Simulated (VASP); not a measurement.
Wanted: the native input for a VASP 6.6.1 run.

```
Task                   : single point
Functional             : r2SCAN
Dispersion             : rVV10
Potentials or basis    : VASP PAW PBE potentials, release 64 (Ni, C)
Cutoff                 : 520 eV
k mesh                 : 12 × 12 × 1
Occupations            : fermi-dirac, width 0.05 eV
Spin                   : collinear spin, ferromagnetic start
Starting moments       : [1.0, 1.0, 1.0, 1.0, 1.0, 0.0, 0.0] μB
Further INCAR settings : ALGO = Normal; EDIFF = 1e-07
```

The structure of Ni5C2 lies in POSCAR:

```
Ni5C2
1.0
    2.4920000000      0.0000000000      0.0000000000
   -1.2460000000      2.1581353062      0.0000000000
    0.0000000000      0.0000000000     24.1360000000
Ni C
5 2
Direct
    0.0000000000      0.0000000000      0.2693072589
    0.3333333333      0.6666666667      0.3535797149
    0.6666666667      0.3333333333      0.4378521710
    0.0000000000      0.0000000000      0.5221246271
    0.3333333333      0.6666666667      0.6063970832
    0.3333333333      0.6666666667      0.7306927411
    0.6666666667      0.3333333333      0.7306927411
```

The input as run:

INCAR

```
SYSTEM = Ni5C2
ALGO = Normal ; BPARAM = 11.95
CPARAM = 0.0093 ; EDIFF = 1E-7
ENCUT = 520 ; ISIF = 2
ISMEAR = -1 ; ISPIN = 2
IVDW_NL = 2 ; LASPH = .TRUE.
LCHARG = .FALSE. ; LMAXMIX = 4
LMIXTAU = .TRUE. ; LORBIT = 11
LREAL = .FALSE. ; LUSE_VDW = .TRUE.
LWAVE = .FALSE. ; MAGMOM = 1 1 1 1 1 0 0
METAGGA = R2SCAN ; NELM = 100
PREC = Accurate ; SIGMA = 0.05
```

KPOINTS

```
k-points
0
G
  12 12 1
  0 0 0
```

Potentials or basis: VASP PAW PBE potentials, release 64 (Ni, C).

Command:

```bash
$ cat potpaw_PBE.64/Ni/POTCAR potpaw_PBE.64/C/POTCAR > POTCAR
$ mpirun -np 1 vasp_std > vasp.out
```

Results of the run:

```yaml
Largest_force: 0.376 eV/Å
Net_moment: 3.82 μB per cell
Site_moments: Ni +0.81, +0.82, +0.69, +0.83, +0.78; C -0.01, +0.01 μB
Valence_electrons_inside_the_program's_atomic_spheres: Ni 9.20, 9.32, 9.35, 9.31, 9.22; C 2.61
```

Caveat: the PAW data sets were made with another functional, which shifts forces and pressure a little.

Wall time 32 min on 1 thread of Intel(R) Xeon(R) 6975P-C (Granite Rapids), on a shared host, peak memory 0.71 GiB.
